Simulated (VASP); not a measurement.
Runs of VASP 6.6.1 on Al3Pd. The structure is that of space group Fm-3m (No. 225), or close to it. The cells are those of the table. The cell was generated, and may not be a known phase.

| task | cell | k mesh | smearing | gap on the mesh (eV) | pressure (GPa) | relaxed volume (Å³/atom) |
| --- | --- | --- | --- | --- | --- | --- |
| single point | a = 4.467 Å, angles 60.0°, 4 atoms | 12 × 12 × 12 | gaussian 0.1 eV | none | 0.0 | - |
| single point | a = 4.467 Å, angles 60.0°, 4 atoms | 12 × 12 × 12 | tetrahedron | none | 0.0 | - |
| single point | a = 4.470 Å, angles 60.0°, 4 atoms | 4 × 4 × 4 | gaussian 0.1 eV | none | 0.3 | - |
| relaxation of cell and atoms | relaxed from a = 4.711 Å, angles 60.0°, 4 atoms | 4 × 4 × 4 | gaussian 0.1 eV | none | -0.2 | (a) |
| relaxation of cell and atoms | relaxed from a = 4.470 Å, angles 60.0°, 4 atoms | 12 × 12 × 12 | gaussian 0.1 eV | none | 0.1 | 15.75 |

Alike in all rows: level PBE; potentials or basis VASP PAW PBE potentials, release 64 (Al, Pd); no spin polarisation; cutoff (eV) 500.

Question: Fill in the values left out.

Answer: (a) 15.86.

Caveats: some runs use coarse meshes; tetrahedron occupations give inexact forces and stress in metals (at least some runs).

A k mesh can miss the band edges, and the runs leave out spin-orbit coupling on Pd.

A gap of «none» marks levels without a gap at the run's occupations.

Wall times with 4 atoms in the input: PBE single point (3 runs), 12 to 60 s each; PBE cell relaxation (2 runs), 17 s to 2.5 min each. They ran on one MPI rank of Intel Xeon (Emerald Rapids) or Intel Xeon 8481C. Launch command: `mpirun -np 1 vasp_std > vasp.out`. The times give a sense of scale, and aren't a controlled comparison. The hosts were shared with other jobs, which can slow a run.
